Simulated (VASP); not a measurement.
# PbS (P-6m2) in VASP: a series of runs, part 2 of 2

VASP 6.6.1. Earlier steps stand in the parts before.

**3. Single point, LDA**

This run uses another cell than the first one, of 28.17 Å³/atom.

Input file INCAR:

```
SYSTEM = PbS
ALGO     = Normal         ! electronic algorithm
EDIFF    = 1E-6           ! SCF threshold, eV
ENCUT    = 500            ! plane-wave cutoff, eV
GGA      = CA             ! functional
GGA_COMPAT= .False.      
ISIF     = 2              ! what is computed and relaxed
ISMEAR   = -1             ! smearing method
LASPH    = .True.         ! aspherical terms in the spheres
LCHARG   = .False.        ! write CHGCAR
LREAL    = .False.        ! projectors in reciprocal space
LWAVE    = .False.        ! write WAVECAR
NBANDS   = 17             ! bands
NELM     = 120            ! most SCF steps
PREC     = Accurate       ! precision mode
SIGMA    = 0.1            ! smearing width, eV
```

Input file KPOINTS:

```
k-points
0
Gamma
  6 6 6
  0 0 0
```

Input file POSCAR:

```
PbS
1.0
    4.1257321255      0.0000000000      0.0000000000
   -2.0628660577      3.5729888265      0.0000000000
    0.0000000000      0.0000000000      3.8215446405
Pb S
1 1
Direct
    0.0000000000      0.0000000000      0.0000000000
    0.6666666667      0.3333333333      0.5000000000
```

Potentials or basis: VASP PAW LDA potentials, release 64 (Pb_d, S).

Command:

```bash
$ cat potpaw_LDA.64/Pb_d/POTCAR potpaw_LDA.64/S/POTCAR > POTCAR
$ mpirun -np 1 vasp_std > vasp.out
```

OUTCAR:

```text
SYSTEM = PbS
   EDIFF = 1E-6
   ENCUT = 500
   GGA = CA
   ISIF = 2
   ISMEAR = -1
   LASPH = .True.
   LREAL = .False.
   NELM = 120
   PREC = Accurate

 ion  position               nearest neighbor table
   1  0.000  0.000  0.000-   2 3.05   2 3.05   2 3.05   2 3.05   2 3.05   2 3.05
   2  0.667  0.333  0.500-   1 3.05   1 3.05   1 3.05   1 3.05   1 3.05   1 3.05

  LATTYP: Found a hexagonal cell.
 ALAT       =     4.1257321255
 C/A-ratio  =     0.9262706652

  Lattice vectors:

 A1 = (   4.1257321255,   0.0000000000,   0.0000000000)
 A2 = (  -2.0628660577,   3.5729888265,   0.0000000000)
 A3 = (   0.0000000000,   0.0000000000,   3.8215446405)

Analysis of symmetry for initial positions (statically):
=====================================================================
 Subroutine PRICEL returns:
 Original cell was already a primitive cell.

 Routine SETGRP: Setting up the symmetry group for a
 hexagonal supercell.

 Subroutine GETGRP returns: Found 12 space group operations
 (whereof 12 operations were pure point group operations)
 out of a pool of 24 trial point group operations.

The static configuration has the point symmetry D_3h.

Analysis of symmetry for dynamics (positions and initial velocities):
=====================================================================
 Subroutine PRICEL returns:
 Original cell was already a primitive cell.

 Routine SETGRP: Setting up the symmetry group for a
 hexagonal supercell.

 Subroutine GETGRP returns: Found 12 space group operations
 (whereof 12 operations were pure point group operations)
 out of a pool of 24 trial point group operations.

The dynamic configuration has the point symmetry D_3h.

 Subroutine INISYM returns: Found 12 space group operations
 (whereof 12 operations are pure point group operations),
 and found     1 'primitive' translations

----------------------------------------------------------------------------------------

                                     Primitive cell

  volume of cell :      56.3341

  direct lattice vectors                    reciprocal lattice vectors
     4.125732125  0.000000000  0.000000000     0.242381223  0.139938864  0.000000000
    -2.062866058  3.572988827  0.000000000     0.000000000  0.279877729  0.000000000
     0.000000000  0.000000000  3.821544640     0.000000000  0.000000000  0.261674295

  length of vectors
     4.125732125  4.125732120  3.821544640     0.279877729  0.279877729  0.261674295

  position of ions in fractional coordinates (direct lattice)
     0.000000000  0.000000000  0.000000000
     0.666666667  0.333333333  0.500000000

  ion indices of the primitive-cell ions
   primitive index   ion index
                 1           1
                 2           2

----------------------------------------------------------------------------------------

 KPOINTS: k-points

Automatic generation of k-mesh.
 Grid dimensions read from file:
 generate k-points for:    6    6    6

 Generating k-lattice:

  Cartesian coordinates                     Fractional coordinates (reciprocal lattice)
     0.040396871  0.023323144  0.000000000     0.166666667  0.000000000  0.000000000
     0.000000000  0.046646288  0.000000000     0.000000000  0.166666667  0.000000000
     0.000000000  0.000000000  0.043612383     0.000000000  0.000000000  0.166666667

  Length of vectors
     0.046646288  0.046646288  0.043612383

  Shift w.r.t. Gamma in fractional coordinates (k-lattice)
     0.000000000  0.000000000  0.000000000

 Subroutine IBZKPT returns following result:
 ===========================================

 Found     28 irreducible k-points:

 Following reciprocal coordinates:
            Coordinates               Weight
  0.000000  0.000000  0.000000      1.000000
  0.166667 -0.000000  0.000000      6.000000
  0.333333  0.000000  0.000000      6.000000
  0.500000 -0.000000  0.000000      3.000000
  0.166667  0.166667  0.000000      6.000000
  0.333333  0.166667  0.000000     12.000000
[... 16 lines left out ...]
  0.166667 -0.000000  0.500000      6.000000
  0.333333  0.000000  0.500000      6.000000
 [... further k-points ...]
   k-points           NKPTS =     28   k-points in BZ     NKDIM =     28   number of bands    NBANDS=     17
   number of dos      NEDOS =    301   number of ions     NIONS =      2
   total plane-waves  NPLWV =  25200
   dimension x,y,z NGX =    30 NGY =   30 NGZ =   28
   dimension x,y,z NGXF=    60 NGYF=   60 NGZF=   56
   ions per type =               1   1
   NGX,Y,Z   is equivalent  to a cutoff of  12.09, 12.09, 12.18 a.u.
   NGXF,Y,Z  is equivalent  to a cutoff of  24.18, 24.18, 24.36 a.u.
 SYSTEM =  PbS
   PREC   = accura    normal or accurate (medium, high low for compatibility)
   ISTART =      0    job   : 0-new  1-cont  2-samecut
   ICHARG =      2    charge: 1-file 2-atom 10-const
   ISPIN  =      1    spin polarized calculation?
   LNONCOLLINEAR =      F non collinear calculations
   LSORBIT =      F    spin-orbit coupling
   LASPH  =      T    aspherical Exc in radial PAW
   ENCUT  =  500.0 eV  36.75 Ry    6.06 a.u.   7.52  7.52  6.97*2*pi/ulx,y,z
   NELM   =    120;   NELMIN=  2; NELMDL= -5     # of ELM steps
   EDIFF  = 0.1E-05   stopping-criterion for ELM
   LREAL  =      F    real-space projection
   EDIFFG = 0.1E-04   stopping-criterion for IOM
   NSW    =      0    number of steps for IOM
   IBRION =     -1    ionic relax: 0-MD 1-quasi-New 2-CG
   NFREE  =      0    steps in history (QN), initial steepest desc. (CG)
   ISIF   =      2    stress and relaxation
   ISYM   =      2    0-nonsym 1-usesym 2-fastsym
   POTIM  = 0.5000    time-step for ionic-motion
   TEBEG  =    0.0;   TEEND  =   0.0 temperature during run
   PSTRESS=    0.0 pullay stress
   NELECT =      20.0000    total number of electrons
   NUPDOWN=      -1.0000    fix difference up-down
   EMIN   =  10.00;   EMAX   =-10.00  energy-range for DOS
   EFERMI =   0.00;   METHOD = LEGACY
   ISMEAR =    -1;   SIGMA  =   0.10  broadening in eV -4-tet -1-fermi 0-gaus
   EFERMI_NEDOS =   21; number of points for ismear=-14 and -15
   IALGO  =     38    algorithm
   IMIX   =      4    mixing-type and parameters
     AMIX     =   0.40;   BMIX     =  1.00
     AMIX_MAG =   1.60;   BMIX_MAG =  1.00
  volume/ion in A,a.u.               =      28.17       190.08
  Fermi-wavevector in a.u.,A,eV,Ry     =   1.159207  2.190583 18.282973  1.343761
  Thomas-Fermi vector in A             =   2.295802
   LORBIT       =      0    0 simple, 1 ext, 2 COOP (PROOUT), +10 PAW based schemes
   GGA     = CA    functional components
   LHFCALC =     F    Hartree Fock is set to
   AEXX    =    0.0000 exact exchange contribution
   IVDW    =     0    specifies the selected vdW correction
   LEPSILON=     F    determine dielectric tensor
   LRPA    =     F    only Hartree local field effects (RPA)
 non-spin polarized calculation
  energy-cutoff  :      500.00
  volume of cell :       56.33
 maximum number of plane-waves:      1445
   NGX = 15   NGY = 15   NGZ = 13

 number of electron      19.9999997 magnetization

 Free energy of the ion-electron system (eV)
  ---------------------------------------------------
  ext. energy  EPLUGINS =         0.00000000
  ---------------------------------------------------
  free energy    TOTEN  =        -9.64360727 eV

  energy without entropy =       -9.64017435  energy(sigma->0) =       -9.64189081

 E-fermi :   4.6541     XC(G=0):  -9.6739

 val. band max:        4.6280968196   @ k =   0.0000   0.0000   0.5000
 cond. band min:       4.7450350581   @ k =   0.3333   0.3333   0.0000
 fundamental gap:      0.1169382384
 Fermi energy:         4.6540887132

 k-point     1 :       0.0000    0.0000    0.0000
  band No.  band energies     occupation
      1     -12.1678      2.00000
      2     -12.1473      2.00000
      3     -12.1473      2.00000
      4     -12.0571      2.00000
      5     -12.0571      2.00000
      6      -8.2865      2.00000
[... 9 lines left out ...]
     16      15.4887      0.00000
     17      15.4894      0.00000

 k-point     2 :       0.1667   -0.0000    0.0000
  band No.  band energies     occupation
      1     -12.1632      2.00000
      2     -12.1506      2.00000
      3     -12.1327      2.00000
      4     -12.0645      2.00000
      5     -12.0587      2.00000
      6      -8.0801      2.00000
[... 9 lines left out ...]
     16      14.4814      0.00000
     17      15.1507      0.00000
[... 421 lines left out ...]
 k-point    24 :       0.3333    0.0000    0.5000
  band No.  band energies     occupation
      1     -12.1578      2.00000
      2     -12.1498      2.00000
      3     -12.1074      2.00000
      4     -12.0982      2.00000
      5     -12.0269      2.00000
      6      -6.7732      2.00000
[... 9 lines left out ...]
     16      15.1228      0.00000
     17      16.7196      0.00000

 [... further k-points ...]
[... 5 lines left out ...]
  --------------------------------------------------------------------------------------
  -------------------------------------------------------------------------------------
  Total       -1.8556312     -1.8556312     -2.1390282     -0.0000000      0.0000000      0.0000000
  in kB      -52.7752889    -52.7752888    -60.8352752     -0.0000001      0.0000000      0.0000000
  external PRESSURE =     -55.4619509 kB  Pullay stress =       0.0000000 kB

 VOLUME and BASIS-vectors are now :
 -----------------------------------------------------------------------------
  energy-cutoff  :      500.00
  volume of cell :       56.33
      direct lattice vectors                 reciprocal lattice vectors
     4.125732125  0.000000000  0.000000000     0.242381223  0.139938864  0.000000000
    -2.062866058  3.572988827  0.000000000     0.000000000  0.279877729  0.000000000
     0.000000000  0.000000000  3.821544640     0.000000000  0.000000000  0.261674295

 POSITION                                       TOTAL-FORCE (eV/Angst)
 -----------------------------------------------------------------------------------
      0.00000      0.00000      0.00000        -0.000000     -0.000000      0.000000
      2.06287      1.19100      1.91077         0.000000      0.000000      0.000000
 -----------------------------------------------------------------------------------
    total drift:                               -0.000000      0.000000      0.000000

  FREE ENERGIE OF THE ION-ELECTRON SYSTEM (eV)
  ---------------------------------------------------
  free  energy   TOTEN  =        -9.6436072732 eV

  energy  without entropy=       -9.6401743452  energy(sigma->0) =       -9.64189081
```

Run time: 30 s. Hardware: 1 thread of Intel Xeon Platinum 8259CL at 2.50GHz (Skylake/Cascade Lake), shared host; peak memory 0.15 GiB.

What came out:

* Free energy: -9.6436 eV
* Pressure: -5.5 GPa
* Band gap on the k mesh: zero (bands 10 and 11 overlap by 0.47 eV)

Levels at points of the mesh, in eV from the Fermi level:
```csv
k point,band 6,band 7,band 8,band 9,band 10,band 11,band 12,band 13,band 14,band 15
"(0.00, 0.00, 0.00)",-12.94,-6.55,-2.07,-1.59,-1.59,3.33,3.33,5.24,6.20,6.81
"(0.50, 0.00, 0.00)",-11.88,-8.43,-2.59,-1.82,-1.10,1.80,3.77,5.04,5.34,10.86
"(0.00, 0.00, 0.50)",-11.86,-8.92,-1.01,-1.01,-0.03,0.73,3.69,3.69,8.17,8.17
"(0.50, 0.00, 0.50)",-11.27,-7.42,-3.95,-3.93,-1.33,2.03,2.65,2.70,8.00,10.32
```

Caveat: the cell stands under tension; semilocal functionals underestimate gaps, and a narrow one can read as zero; spin-orbit coupling is left out, which moves the levels of the heavy elements.

The gap in the log of VASP goes by the Fermi energy; the results here count the filled bands.